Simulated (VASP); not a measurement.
# ScHO2 (P1) in VASP: single point with PBEsol

Aim: the single point of ScHO2 with PBEsol.

Everything below comes from runs of VASP 6.6.1. Logs are shortened: lines on timing, memory, paths and dates and some standing lists are left out, and cuts for length are marked.

## 1. The cell of the first run

The typed cell holds 8 atoms: a = 3.402 Å, b = 3.858 Å, c = 7.172 Å, α = 85.98°, β = 81.63°, γ = 81.01°.

## 2. Single point, PBEsol

File INCAR:

```
SYSTEM = ScHO2
PREC = Accurate
ENCUT = 600
EDIFF = 1E-6
ISMEAR = 0
SIGMA = 0.01
LREAL = .False.
LASPH = .True.
NELM = 120
ALGO = Normal
ISIF = 2
LWAVE = .False.
LCHARG = .False.
GGA = PS
NBANDS = 34
GGA_COMPAT = .False.
```

File KPOINTS:

```
regular mesh
0
Gamma
  5 5 3
  0 0 0
```

File POSCAR:

```
ScHO2
1.0
    3.4019080000      0.0000000000      0.0000000000
    0.6027560000      3.8103300000      0.0000000000
    1.0441050000      0.3434470000      7.0871870000
Sc H O
2 2 4
Direct
    0.5888210000      0.1878450000      0.6835640000
    0.4345550000      0.8068050000      0.3063680000
    0.0285710000      0.4724810000      0.4869340000
    0.0199170000      0.0308070000      0.9756270000
    0.2844590000      0.2920350000      0.4312430000
    0.7057740000      0.7049190000      0.5722970000
    0.0586020000      0.1593440000      0.8411560000
    0.9575560000      0.8478570000      0.1633240000
```

Potentials or basis: VASP PAW PBE potentials, release 64 (Sc_sv, H, O).

The run is started by

```
$ cat potpaw_PBE.64/Sc_sv/POTCAR potpaw_PBE.64/H/POTCAR potpaw_PBE.64/O/POTCAR > POTCAR
$ mpirun -np 1 vasp_std > vasp.out
```

OUTCAR:

```text
SYSTEM = ScHO2
   PREC = Accurate
   ENCUT = 600
   EDIFF = 1E-6
   ISMEAR = 0
   LREAL = .False.
   LASPH = .True.
   NELM = 120
   ISIF = 2
   GGA = PS

 ion  position               nearest neighbor table
   1  0.589  0.188  0.684-   7 2.00   6 2.04   7 2.07   6 2.17   5 2.20   2 3.31
   2  0.435  0.807  0.306-   8 1.94   8 2.02   5 2.09   6 2.22   5 2.22   1 3.31
   3  0.029  0.472  0.487-   5 1.07   6 1.40
   4  0.020  0.031  0.976-   7 1.05
   5  0.284  0.292  0.431-   3 1.07   2 2.09   1 2.20   2 2.22
   6  0.706  0.705  0.572-   3 1.40   1 2.04   1 2.17   2 2.22
   7  0.059  0.159  0.841-   4 1.05   1 2.00   1 2.07
   8  0.958  0.848  0.163-   2 1.94   2 2.02

  Warning from LATTYP: Got some problem with cell dimensions!
  Tried to take original basis but could not verify dimensions!
  LATTYP: Found a triclinic cell.
 ALAT       =     3.4019080000
 B/A-ratio  =     2.1978819148
 C/A-ratio  =     1.1339843396
 COS(alpha) =     0.0039014431
 COS(beta)  =     0.1562470839
 COS(gamma) =     0.3153411129

  Lattice vectors:

 A1 = (   3.4019080000,   0.0000000000,   0.0000000000)
 A2 = (   2.3578030000,  -0.3434470000,  -7.0871870000)
 A3 = (   0.6027560000,   3.8103300000,   0.0000000000)

Analysis of symmetry for initial positions (statically):
=====================================================================
 Subroutine PRICEL returns:
 Original cell was already a primitive cell.

 Routine SETGRP: Setting up the symmetry group for a
 triclinic supercell.

 Subroutine GETGRP returns: Found  1 space group operations
 (whereof  1 operations were pure point group operations)
 out of a pool of  2 trial point group operations.

The static configuration has the point symmetry C_1 .

Analysis of symmetry for dynamics (positions and initial velocities):
=====================================================================
 Subroutine PRICEL returns:
 Original cell was already a primitive cell.

 Routine SETGRP: Setting up the symmetry group for a
 triclinic supercell.

 Subroutine GETGRP returns: Found  1 space group operations
 (whereof  1 operations were pure point group operations)
 out of a pool of  2 trial point group operations.

The dynamic configuration has the point symmetry C_1 .

 Subroutine INISYM returns: Found  1 space group operations
 (whereof  1 operations are pure point group operations),
 and found     1 'primitive' translations

----------------------------------------------------------------------------------------

                                     Primitive cell

  volume of cell :      91.8669

  direct lattice vectors                    reciprocal lattice vectors
     3.401908000  0.000000000  0.000000000     0.293952688 -0.046500368 -0.041052544
     0.602756000  3.810330000  0.000000000     0.000000000  0.262444460 -0.012718130
     1.044105000  0.343447000  7.087187000     0.000000000  0.000000000  0.141099706

  length of vectors
     3.401908000  3.857710397  7.171912623     0.300425995  0.262752441  0.141099706

  position of ions in fractional coordinates (direct lattice)
     0.588821000  0.187845000  0.683564000
     0.434555000  0.806805000  0.306368000
     0.028571000  0.472481000  0.486934000
     0.019917000  0.030807000  0.975627000
     0.284459000  0.292035000  0.431243000
     0.705774000  0.704919000  0.572297000
     0.058602000  0.159344000  0.841156000
     0.957556000  0.847857000  0.163324000

  ion indices of the primitive-cell ions
   primitive index   ion index
                 1           1
                 2           2
                 3           3
                 4           4
                 5           5
                 6           6
                 7           7
                 8           8

----------------------------------------------------------------------------------------

 KPOINTS: regular mesh

Automatic generation of k-mesh.
 Grid dimensions read from file:
 generate k-points for:    5    5    3

 Generating k-lattice:

  Cartesian coordinates                     Fractional coordinates (reciprocal lattice)
     0.058790538 -0.009300074 -0.008210509     0.200000000  0.000000000  0.000000000
     0.000000000  0.052488892 -0.002543626     0.000000000  0.200000000  0.000000000
     0.000000000  0.000000000  0.047033235     0.000000000  0.000000000  0.333333333

  Length of vectors
     0.060085199  0.052550488  0.047033235

  Shift w.r.t. Gamma in fractional coordinates (k-lattice)
     0.000000000  0.000000000  0.000000000

 Subroutine IBZKPT returns following result:
 ===========================================

 Found     38 irreducible k-points:

 Following reciprocal coordinates:
            Coordinates               Weight
  0.000000  0.000000  0.000000      1.000000
  0.200000 -0.000000  0.000000      2.000000
  0.400000  0.000000  0.000000      2.000000
  0.000000  0.200000 -0.000000      2.000000
  0.200000  0.200000  0.000000      2.000000
  0.400000  0.200000  0.000000      2.000000
[... 16 lines left out ...]
 -0.200000  0.200000  0.333333      2.000000
  0.000000  0.400000  0.333333      2.000000
 [... further k-points ...]
   k-points           NKPTS =     38   k-points in BZ     NKDIM =     38   number of bands    NBANDS=     34
   number of dos      NEDOS =    301   number of ions     NIONS =      8
   total plane-waves  NPLWV =  53760
   dimension x,y,z NGX =    28 NGY =   32 NGZ =   60
   dimension x,y,z NGXF=    56 NGYF=   64 NGZF=  120
   ions per type =               2   2   4
   NGX,Y,Z   is equivalent  to a cutoff of  13.68, 13.79, 13.91 a.u.
   NGXF,Y,Z  is equivalent  to a cutoff of  27.37, 27.58, 27.82 a.u.
 SYSTEM =  ScHO2
   PREC   = accura    normal or accurate (medium, high low for compatibility)
   ISTART =      0    job   : 0-new  1-cont  2-samecut
   ICHARG =      2    charge: 1-file 2-atom 10-const
   ISPIN  =      1    spin polarized calculation?
   LNONCOLLINEAR =      F non collinear calculations
   LSORBIT =      F    spin-orbit coupling
   LASPH  =      T    aspherical Exc in radial PAW
   ENCUT  =  600.0 eV  44.10 Ry    6.64 a.u.   6.79  7.70 14.32*2*pi/ulx,y,z
   NELM   =    120;   NELMIN=  2; NELMDL= -5     # of ELM steps
   EDIFF  = 0.1E-05   stopping-criterion for ELM
   LREAL  =      F    real-space projection
   EDIFFG = 0.1E-04   stopping-criterion for IOM
   NSW    =      0    number of steps for IOM
   IBRION =     -1    ionic relax: 0-MD 1-quasi-New 2-CG
   NFREE  =      0    steps in history (QN), initial steepest desc. (CG)
   ISIF   =      2    stress and relaxation
   ISYM   =      2    0-nonsym 1-usesym 2-fastsym
   POTIM  = 0.5000    time-step for ionic-motion
   TEBEG  =    0.0;   TEEND  =   0.0 temperature during run
   PSTRESS=    0.0 pullay stress
   NELECT =      48.0000    total number of electrons
   NUPDOWN=      -1.0000    fix difference up-down
   EMIN   =  10.00;   EMAX   =-10.00  energy-range for DOS
   EFERMI =   0.00;   METHOD = LEGACY
   ISMEAR =     0;   SIGMA  =   0.01  broadening in eV -4-tet -1-fermi 0-gaus
   EFERMI_NEDOS =   21; number of points for ismear=-14 and -15
   IALGO  =     38    algorithm
   IMIX   =      4    mixing-type and parameters
     AMIX     =   0.40;   BMIX     =  1.00
     AMIX_MAG =   1.60;   BMIX_MAG =  1.00
  volume/ion in A,a.u.               =      11.48        77.49
  Fermi-wavevector in a.u.,A,eV,Ry     =   1.318567  2.491730 23.655349  1.738619
  Thomas-Fermi vector in A             =   2.448528
   LORBIT       =      0    0 simple, 1 ext, 2 COOP (PROOUT), +10 PAW based schemes
   GGA     = PS    functional components
   LHFCALC =     F    Hartree Fock is set to
   AEXX    =    0.0000 exact exchange contribution
   IVDW    =     0    specifies the selected vdW correction
   LEPSILON=     F    determine dielectric tensor
   LRPA    =     F    only Hartree local field effects (RPA)
 non-spin polarized calculation
 Gauss-broadening in eV      SIGMA  =   0.01
  energy-cutoff  :      600.00
  volume of cell :       91.87
 maximum number of plane-waves:      3081
   NGX = 13   NGY = 15   NGZ = 29

 number of electron      48.0000002 magnetization

 Free energy of the ion-electron system (eV)
  ---------------------------------------------------
  ext. energy  EPLUGINS =         0.00000000
  ---------------------------------------------------
  free energy    TOTEN  =       -60.35900768 eV

  energy without entropy =      -60.35900768  energy(sigma->0) =      -60.35900768

 E-fermi :   0.4813     XC(G=0):  -9.6677

 val. band max:        0.2894935318   @ k =   0.4000   0.2000   0.0000
 cond. band min:       4.8369123957   @ k =  -0.4000   0.4000   0.3333
 fundamental gap:      4.5474188639
 Fermi energy:         0.4813254372

 k-point     1 :       0.0000    0.0000    0.0000
  band No.  band energies     occupation
      1     -46.8766      2.00000
      2     -46.4183      2.00000
      3     -25.8032      2.00000
      4     -25.5886      2.00000
      5     -25.5532      2.00000
      6     -25.2898      2.00000
[... 26 lines left out ...]
     33       7.3336      0.00000
     34       7.6069      0.00000

 k-point     2 :       0.2000   -0.0000    0.0000
  band No.  band energies     occupation
      1     -46.8705      2.00000
      2     -46.4119      2.00000
      3     -25.7892      2.00000
      4     -25.6721      2.00000
      5     -25.5611      2.00000
      6     -25.2958      2.00000
[... 26 lines left out ...]
     33       7.2239      0.00000
     34       7.6116      0.00000
[... 775 lines left out ...]
     33       7.4490      0.00000
     34       7.9077      0.00000

 k-point    24 :       0.0000    0.4000    0.3333
  band No.  band energies     occupation
      1     -46.8727      2.00000
      2     -46.4149      2.00000
      3     -25.7887      2.00000
      4     -25.7081      2.00000
      5     -25.5743      2.00000
      6     -25.3322      2.00000
[... 26 lines left out ...]
     33       7.8379      0.00000
     34       8.4104      0.00000

 [... further k-points ...]

------------------------ aborting loop because EDIFF is reached ----------------------------------------

  FORCE on cell =-STRESS in cart. coord.  units (eV):
  Direction    XX          YY          ZZ          XY          YZ          ZX
  --------------------------------------------------------------------------------------
  -------------------------------------------------------------------------------------
  Total       -1.9813692     -1.7623788     -1.5464239     -0.0654484      0.1142315     -0.1098100
  in kB      -34.5554803    -30.7362448    -26.9699467     -1.1414340      1.9922203     -1.9151078
  external PRESSURE =     -30.7538906 kB  Pullay stress =       0.0000000 kB

 VOLUME and BASIS-vectors are now :
 -----------------------------------------------------------------------------
  energy-cutoff  :      600.00
  volume of cell :       91.87
      direct lattice vectors                 reciprocal lattice vectors
     3.401908000  0.000000000  0.000000000     0.293952688 -0.046500368 -0.041052544
     0.602756000  3.810330000  0.000000000     0.000000000  0.262444460 -0.012718130
     1.044105000  0.343447000  7.087187000     0.000000000  0.000000000  0.141099706

 POSITION                                       TOTAL-FORCE (eV/Angst)
 -----------------------------------------------------------------------------------
      2.83005      0.95052      4.84455        -0.068510     -0.055786     -0.053802
      2.28450      3.17941      2.17129         0.045772      0.078398      0.061570
      0.89040      1.96754      3.45099        -0.125617      0.109591      0.035317
      1.10498      0.45246      6.91445        -0.029516     -0.156270      0.303261
      1.59399      1.26086      3.05630         0.183049     -0.126156     -0.033323
      3.42341      2.88253      4.05598        -0.068071     -0.000245     -0.017600
      1.17366      0.89605      5.96143         0.004244      0.058185     -0.461878
      3.93910      3.28671      1.15751         0.058649      0.092283      0.166456
 -----------------------------------------------------------------------------------
    total drift:                               -0.000603     -0.000035      0.000604

  FREE ENERGIE OF THE ION-ELECTRON SYSTEM (eV)
  ---------------------------------------------------
  free  energy   TOTEN  =       -60.3590076836 eV

  energy  without entropy=      -60.3590076836  energy(sigma->0) =      -60.35900768
```

Run time: 3 min. Hardware: 1 thread of Intel Xeon (Emerald Rapids), shared host; peak memory 0.3 GiB.

What came out:

```yaml
Free_energy: -60.3590 eV
Pressure: -3.1 GPa
Largest_force: 0.466 eV/Å
Band_gap_on_the_k_mesh: 4.55 eV (least direct gap 4.57 eV)
```

Forces in eV/Å, atoms in the order of the input:
```
Sc  -0.069 -0.056 -0.054
Sc   0.046  0.078  0.062
H   -0.126  0.110  0.035
H   -0.030 -0.156  0.303
O    0.183 -0.126 -0.033
O   -0.068  0.000 -0.018
O    0.004  0.058 -0.462
O    0.059  0.092  0.166
```

Stress tensor (GPa, compression positive):
```
-3.46 -0.11 -0.19
-0.11 -3.07  0.20
-0.19  0.20 -2.70
```

Levels at points of the mesh, in eV from the valence-band top:
```csv
k point,band 20,band 21,band 22,band 23,band 24,band 25,band 26,band 27,band 28,band 29
"(0.00, 0.00, 0.00)",-1.07,-0.91,-0.76,-0.32,-0.05,4.72,4.88,5.33,5.51,5.99
```

Caveat: the cell stands under tension; the PAW data sets were made with another functional, which shifts forces and pressure a little.
